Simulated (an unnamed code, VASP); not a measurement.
## Ba: VASP beside the unnamed code

```xyz
1
Lattice="1.8963 -3.5405 0.0000 1.8963 3.5405 0.0000 0.0000 0.0000 5.5290" Properties=species:S:1:pos:R:3 pbc="T T T"
Ba    0.0000    0.0000    0.0000
```

Change from the starting cell: strain -0.030 along x and y, -0.030 along z, atoms carried along.

Alike in both runs: task single point; functional r2SCAN; k mesh 14 × 14 × 8; occupations gaussian, width 0.15 eV; no spin polarisation.

```csv
,VASP,unnamed code
version,VASP 6.6.1,unnamed code
potentials or method,"VASP PAW PBE potentials, release 64 (Ba_sv)","scalar-relativistic, plane waves, PAW"
plane-wave cutoff (eV),520,500
valence electrons in the cell,10,10
```

```csv
,VASP,unnamed code,unnamed code less VASP
gap on the k mesh at the Fermi level (eV),none,none,-
pressure (GPa),1.0,1.0,-0.09
"traceless stress, the component that is largest in VASP (GPa)",-3.92,-3.82,+0.104
```

VASP's potentials were made for PBE, not for r2SCAN. A gap of «none» marks a metal or a gap that the smearing closes.

Neither program's run includes spin-orbit coupling.

Cost of the runs:

- unnamed code: 36 s of wall time on 1 thread of an Arm Neoverse V1, started by `dft run input.yaml --threads 1 --pin off --max-ram 2560MiB --backend cpu --events-out ev --progress --plain --runs-dir out`.

Each run was timed once on a host shared with other jobs, which can slow it. A time includes anything else that the run computed. The unnamed code was a development build.
